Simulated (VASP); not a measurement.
# AlGa3N4 (P222) in VASP: notebook

The runs below take AlGa3N4 through single point, with r2SCAN.

Everything below comes from runs of VASP 6.6.1. Logs are shortened: lines on timing, memory, paths and dates and some standing lists are left out, and cuts for length are marked.

**1. The cell of the first run**

It takes space group P222 (No. 16, orthorhombic). The conventional cell has a = 3.796 Å, b = 4.465 Å, c = 5.135 Å, α = 90.00°, β = 90.00°, γ = 90.00°. Within 2.5 Å of Al (site symmetry 222) lie 4 N at 1.91 Å. Ga (site symmetry 222) has 4 N at 1.96 Å within 2.6 Å. Ga (site symmetry 222) has 4 N at 1.95 Å within 2.6 Å. Ga (site symmetry 222) has 4 N at 1.97 Å within 2.6 Å. Within 2.5 Å of N (site symmetry 1) lie 1 Al at 1.91 Å and 3 Ga at 1.95 to 1.97 Å.

**2. Single point, r2SCAN (strain -0.1500 x Voigt [1, -1, 0, 0, 0, 0])**

POSCAR

```
AlGa3N4
1.0
    3.7955427844      0.0000000000      0.0000000000
    0.0000000000      5.1351461200      0.0000000000
    0.0000000000      0.0000000000      4.4653444522
Al Ga N
1 3 4
Direct
    0.0000000000      0.0000000000      0.0000000000
    0.5000000000      0.5000000000      0.0000000000
    0.5000000000      0.0000000000      0.5000000000
    0.0000000000      0.5000000000      0.5000000000
    0.7553510553      0.7553510553      0.2446489447
    0.7553510553      0.2446489447      0.7553510553
    0.2446489447      0.7553510553      0.7553510553
    0.2446489447      0.2446489447      0.2446489447
```

INCAR.step1

```
PREC = Accurate
ENCUT = 520
ISMEAR = 0
SIGMA = 0.05
LREAL = F
LASPH = T
NELM = 100
NBANDS = 41
GGA = PE
ALGO = Normal
EDIFF = 1E-4
LWAVE = T
LCHARG = F
```

INCAR.step2

```
PREC = Accurate
ENCUT = 520
EDIFF = 1E-6
ISMEAR = 0
SIGMA = 0.05
LREAL = F
LASPH = T
NELM = 100
ALGO = Normal
ISIF = 2
LWAVE = F
LCHARG = F
METAGGA = R2SCAN
LMIXTAU = T
NBANDS = 41
ISTART = 1
```

KPOINTS

```
Automatic mesh
0
Gamma
  6 6 6
```

Potentials or basis: VASP PAW PBE potentials, release 64 (Al, Ga_d, N).

Run with:

```console
cat potpaw_PBE.64/Al/POTCAR potpaw_PBE.64/Ga_d/POTCAR potpaw_PBE.64/N/POTCAR > POTCAR
cp INCAR.step1 INCAR
mpirun -np 1 vasp_std > vasp.out
cp INCAR.step2 INCAR
mpirun -np 1 vasp_std > vasp.out
```

OUTCAR:

```text
PREC = Accurate
   ENCUT = 520
   EDIFF = 1E-6
   ISMEAR = 0
   LREAL = F
   LASPH = T
   NELM = 100
   ISIF = 2
   METAGGA = R2SCAN
   ISTART = 1

 ion  position               nearest neighbor table
   1  0.000  0.000  0.000-   5 1.91   6 1.91   7 1.91   8 1.91   3 2.93   3 2.93   3 2.93   3 2.93

   2  0.500  0.500  0.000-   5 1.96   6 1.96   7 1.96   8 1.96
   3  0.500  0.000  0.500-   5 1.95   6 1.95   7 1.95   8 1.95   1 2.93   1 2.93   1 2.93   1 2.93

   4  0.000  0.500  0.500-   5 1.97   6 1.97   7 1.97   8 1.97
   5  0.755  0.755  0.245-   1 1.91   3 1.95   2 1.96   4 1.97
   6  0.755  0.245  0.755-   1 1.91   3 1.95   2 1.96   4 1.97
   7  0.245  0.755  0.755-   1 1.91   3 1.95   2 1.96   4 1.97
   8  0.245  0.245  0.245-   1 1.91   3 1.95   2 1.96   4 1.97

  LATTYP: Found a simple orthorhombic cell.
 ALAT       =     3.7955427844
 B/A-ratio  =     1.1764705882
 C/A-ratio  =     1.3529411765

  Lattice vectors:

 A1 = (  -3.7955427844,   0.0000000000,   0.0000000000)
 A2 = (   0.0000000000,   0.0000000000,   4.4653444522)
 A3 = (   0.0000000000,   5.1351461200,   0.0000000000)

Analysis of symmetry for initial positions (statically):
=====================================================================
 Subroutine PRICEL returns:
 Original cell was already a primitive cell.

 Routine SETGRP: Setting up the symmetry group for a
 simple orthorhombic supercell.

 Subroutine GETGRP returns: Found  4 space group operations
 (whereof  4 operations were pure point group operations)
 out of a pool of  8 trial point group operations.

The static configuration has the point symmetry D_2 .

Analysis of symmetry for dynamics (positions and initial velocities):
=====================================================================
 Subroutine PRICEL returns:
 Original cell was already a primitive cell.

 Routine SETGRP: Setting up the symmetry group for a
 simple orthorhombic supercell.

 Subroutine GETGRP returns: Found  4 space group operations
 (whereof  4 operations were pure point group operations)
 out of a pool of  8 trial point group operations.

The dynamic configuration has the point symmetry D_2 .

 Subroutine INISYM returns: Found  4 space group operations
 (whereof  4 operations are pure point group operations),
 and found     1 'primitive' translations

----------------------------------------------------------------------------------------

                                     Primitive cell

[... 108 lines left out ...]
   ISIF   =      2    stress and relaxation
   ISYM   =      2    0-nonsym 1-usesym 2-fastsym
   POTIM  = 0.5000    time-step for ionic-motion
   TEBEG  =    0.0;   TEEND  =   0.0 temperature during run
   PSTRESS=    0.0 pullay stress
   NELECT =      62.0000    total number of electrons
   NUPDOWN=      -1.0000    fix difference up-down
   EMIN   =  10.00;   EMAX   =-10.00  energy-range for DOS
   EFERMI =   0.00;   METHOD = LEGACY
   ISMEAR =     0;   SIGMA  =   0.05  broadening in eV -4-tet -1-fermi 0-gaus
   EFERMI_NEDOS =   21; number of points for ismear=-14 and -15
   IALGO  =     38    algorithm
   IMIX   =      4    mixing-type and parameters
     AMIX     =   0.40;   BMIX     =  1.00
     AMIX_MAG =   1.60;   BMIX_MAG =  1.00
  volume/ion in A,a.u.               =      10.88        73.42
  Fermi-wavevector in a.u.,A,eV,Ry     =   1.462104  2.762975 29.085816  2.137747
  Thomas-Fermi vector in A             =   2.578357
   LORBIT       =      0    0 simple, 1 ext, 2 COOP (PROOUT), +10 PAW based schemes
   METAGGA = R2SCAN    functional components
   LHFCALC =     F    Hartree Fock is set to
   AEXX    =    0.0000 exact exchange contribution
   IVDW    =     0    specifies the selected vdW correction
   LEPSILON=     F    determine dielectric tensor
   LRPA    =     F    only Hartree local field effects (RPA)
 non-spin polarized calculation
 Gauss-broadening in eV      SIGMA  =   0.05
  energy-cutoff  :      520.00
  volume of cell :       87.03
 maximum number of plane-waves:      2388
   NGX = 15   NGY = 19   NGZ = 17

 number of electron      62.0000027 magnetization

 Free energy of the ion-electron system (eV)
  ---------------------------------------------------
  ext. energy  EPLUGINS =         0.00000000
  ---------------------------------------------------
  free energy    TOTEN  =       -83.10569474 eV

  energy without entropy =      -83.10569474  energy(sigma->0) =      -83.10569474

 E-fermi :   6.3890     XC(G=0): -12.5661

 val. band max:        6.1165291253   @ k =   0.0000   0.0000   0.0000
 cond. band min:       8.1559411304   @ k =   0.0000   0.0000   0.0000
 fundamental gap:      2.0394120051
 Fermi energy:         6.3890269974

 k-point     1 :       0.0000    0.0000    0.0000
  band No.  band energies     occupation
      1     -11.0895      2.00000
      2      -9.7303      2.00000
      3      -9.5881      2.00000
      4      -9.4969      2.00000
      5      -8.2906      2.00000
      6      -8.2888      2.00000
[... 1045 lines left out ...]
     40      15.9483      0.00000
     41      16.2598      0.00000

 [... further k-points ...]

------------------------ aborting loop because EDIFF is reached ----------------------------------------

  FORCE on cell =-STRESS in cart. coord.  units (eV):
  Direction    XX          YY          ZZ          XY          YZ          ZX
  --------------------------------------------------------------------------------------
  -------------------------------------------------------------------------------------
  Total        8.9316434    -15.8307989      7.7406000      0.0000000      0.0000000      0.0000000
  in kB      164.4221400   -291.4283199    142.4962862      0.0000000      0.0000000      0.0000000
  external PRESSURE =       5.1633688 kB  Pullay stress =       0.0000000 kB

 VOLUME and BASIS-vectors are now :
 -----------------------------------------------------------------------------
  energy-cutoff  :      520.00
  volume of cell :       87.03
      direct lattice vectors                 reciprocal lattice vectors
     3.795542784  0.000000000  0.000000000     0.263466929  0.000000000  0.000000000
     0.000000000  5.135146120  0.000000000     0.000000000  0.194736426  0.000000000
     0.000000000  0.000000000  4.465344452     0.000000000  0.000000000  0.223946889

 POSITION                                       TOTAL-FORCE (eV/Angst)
 -----------------------------------------------------------------------------------
      0.00000      0.00000      0.00000         0.000000     -0.000000      0.000000
      1.89777      2.56757      0.00000         0.000000     -0.000000      0.000000
      1.89777      0.00000      2.23267         0.000000     -0.000000      0.000000
      0.00000      2.56757      2.23267         0.000000     -0.000000      0.000000
      2.86697      3.87884      1.09244         0.208896     -0.081507      0.006712
      2.86697      1.25631      3.37290         0.208896      0.081507     -0.006712
      0.92858      3.87884      3.37290        -0.208896     -0.081507     -0.006712
      0.92858      1.25631      1.09244        -0.208896      0.081507      0.006712
 -----------------------------------------------------------------------------------
    total drift:                               -0.000000      0.000000     -0.000000

  FREE ENERGIE OF THE ION-ELECTRON SYSTEM (eV)
  ---------------------------------------------------
  free  energy   TOTEN  =       -83.1056947403 eV

  energy  without entropy=      -83.1056947403  energy(sigma->0) =      -83.10569474
```

OSZICAR.step1:

```text
N       E                     dE             d eps       ncg     rms          rms(c)
DAV:   1     0.625695148336E+03    0.62570E+03   -0.27899E+04  5976   0.258E+03
DAV:   2     0.567410194032E+02   -0.56895E+03   -0.52919E+03  5552   0.634E+02
DAV:   3    -0.505584649324E+02   -0.10730E+03   -0.10364E+03  6081   0.194E+02
DAV:   4    -0.580343627040E+02   -0.74759E+01   -0.74083E+01  6997   0.546E+01
DAV:   5    -0.582282131773E+02   -0.19385E+00   -0.19363E+00  6686   0.878E+00    0.159E+01
DAV:   6    -0.493354673655E+02    0.88927E+01   -0.25750E+01  9248   0.603E+01    0.449E+00
DAV:   7    -0.496208622130E+02   -0.28539E+00   -0.41211E+00  6095   0.122E+01    0.394E+00
DAV:   8    -0.495943956779E+02    0.26467E-01   -0.45999E-01  7407   0.107E+01    0.972E-01
DAV:   9    -0.495665898246E+02    0.27806E-01   -0.12516E-01  8412   0.712E+00    0.493E-01
DAV:  10    -0.495671173541E+02   -0.52753E-03   -0.20848E-02  6389   0.121E+00    0.223E-01
DAV:  11    -0.495672619840E+02   -0.14463E-03   -0.21046E-03  8137   0.947E-01    0.355E-02
DAV:  12    -0.495673168222E+02   -0.54838E-04   -0.57598E-04  6307   0.429E-01
   1 F= -.49567317E+02 E0= -.49567317E+02  d E =-.410840E-14
```

Run time: 6.7 min. Hardware: 1 thread of Intel Xeon 6975P-C (Granite Rapids), shared host; peak memory 0.32 GiB.

Results:

```
Free energy            : -83.1057 eV
Pressure               : 0.5 GPa
Largest force          : 0.224 eV/Å
Band gap on the k mesh : 2.04 eV
```

Forces in eV/Å, atoms in the order of the input:
```
Al   0.000  0.000  0.000
Ga   0.000  0.000  0.000
Ga   0.000  0.000  0.000
Ga   0.000  0.000  0.000
N    0.209 -0.082  0.007
N    0.209  0.082 -0.007
N   -0.209 -0.082 -0.007
N   -0.209  0.082  0.007
```

Stress tensor (GPa, compression positive):
```
 16.44   0.00   0.00
  0.00 -29.14   0.00
  0.00   0.00  14.25
```

Caveat: the cell differs from its parent crystal (strain -0.1500 x Voigt [1, -1, 0, 0, 0, 0]); the stress differs along the axes, from -29 to 16 GPa; the PAW data sets were made with another functional, which shifts forces and pressure a little.

**3. Single point, r2SCAN (strain +0.1312 x Voigt [1, -1, 0, 0, 0, 0])**

Edit POSCAR of step 2 so:

```diff
@@ -2,4 +2,4 @@
 1.0
-    3.7955427844      0.0000000000      0.0000000000
-    0.0000000000      5.1351461200      0.0000000000
+    5.0511976443      0.0000000000      0.0000000000
+    0.0000000000      3.8794912601      0.0000000000
     0.0000000000      0.0000000000      4.4653444522
```

INCAR.step1

```
SYSTEM = AlGa3N4
ALGO = Normal
EDIFF = 1E-4
ENCUT = 520
GGA = PE
ISMEAR = 0
LASPH = .True.
LCHARG = .False.
LREAL = .False.
LWAVE = .True.
NBANDS = 41
NELM = 80
PREC = Accurate
SIGMA = 0.05
```

INCAR.step2

```
SYSTEM = AlGa3N4
ALGO = Normal
EDIFF = 1E-6
ENCUT = 520
ISIF = 2
ISMEAR = 0
ISTART = 1
LASPH = .True.
LCHARG = .False.
LMIXTAU = .True.
LREAL = .False.
LWAVE = .False.
METAGGA = R2SCAN
NBANDS = 41
NELM = 80
PREC = Accurate
SIGMA = 0.05
```

KPOINTS

```
k-points
0
Gamma
  6 6 6
  0 0 0
```

Potentials or basis: VASP PAW PBE potentials, release 64 (Al, Ga_d, N).

Run with:

```console
cat potpaw_PBE.64/Al/POTCAR potpaw_PBE.64/Ga_d/POTCAR potpaw_PBE.64/N/POTCAR > POTCAR
cp INCAR.step1 INCAR
mpirun -np 1 vasp_std > vasp.out
cp INCAR.step2 INCAR
mpirun -np 1 vasp_std > vasp.out
```

It took 7.5 min on 1 thread of Intel Xeon 6975P-C (Granite Rapids), shared host; peak memory 0.32 GiB.

Results (log left out):

| Property | Result |
| --- | --- |
| Free energy | -83.5312 eV |
| Pressure | 0.5 GPa |
| Largest force | 0.207 eV/Å |
| Band gap on the k mesh | 2.18 eV |

Forces in eV/Å, atoms in the order of the input:
```
Al   0.000  0.000  0.000
Ga   0.000  0.000  0.000
Ga   0.000  0.000  0.000
Ga   0.000  0.000  0.000
N   -0.074  0.193 -0.004
N   -0.074 -0.193  0.004
N    0.074  0.193  0.004
N    0.074 -0.193 -0.004
```

Stress tensor (GPa, compression positive):
```
-24.17   0.00   0.00
  0.00  14.76   0.00
  0.00   0.00  11.02
```

Levels at points of the mesh, in eV from the valence-band top:
```csv
k point,band 29,band 30,band 31,band 32,band 33,band 34
"(0.00, 0.00, 0.00)",-1.29,-0.25,0.00,2.18,3.03,3.57
"(0.50, 0.00, 0.00)",-1.14,-0.98,-0.84,4.93,5.04,5.50
"(0.00, 0.50, 0.00)",-2.53,-2.38,-2.10,5.48,5.67,6.69
"(0.50, 0.50, 0.00)",-1.67,-1.47,-1.40,5.73,5.80,6.06
"(0.00, 0.00, 0.50)",-1.94,-1.60,-1.33,4.67,4.83,6.22
"(0.50, 0.00, 0.50)",-2.32,-2.13,-1.93,5.80,5.80,6.02
"(0.00, 0.50, 0.50)",-0.63,-0.59,-0.37,6.81,6.83,7.00
"(0.50, 0.50, 0.50)",-0.46,-0.43,-0.36,3.94,3.94,4.04
```

Caveat: the cell differs from its parent crystal (strain +0.1312 x Voigt [1, -1, 0, 0, 0, 0]); the stress differs along the axes, from -24 to 15 GPa; the PAW data sets were made with another functional, which shifts forces and pressure a little.
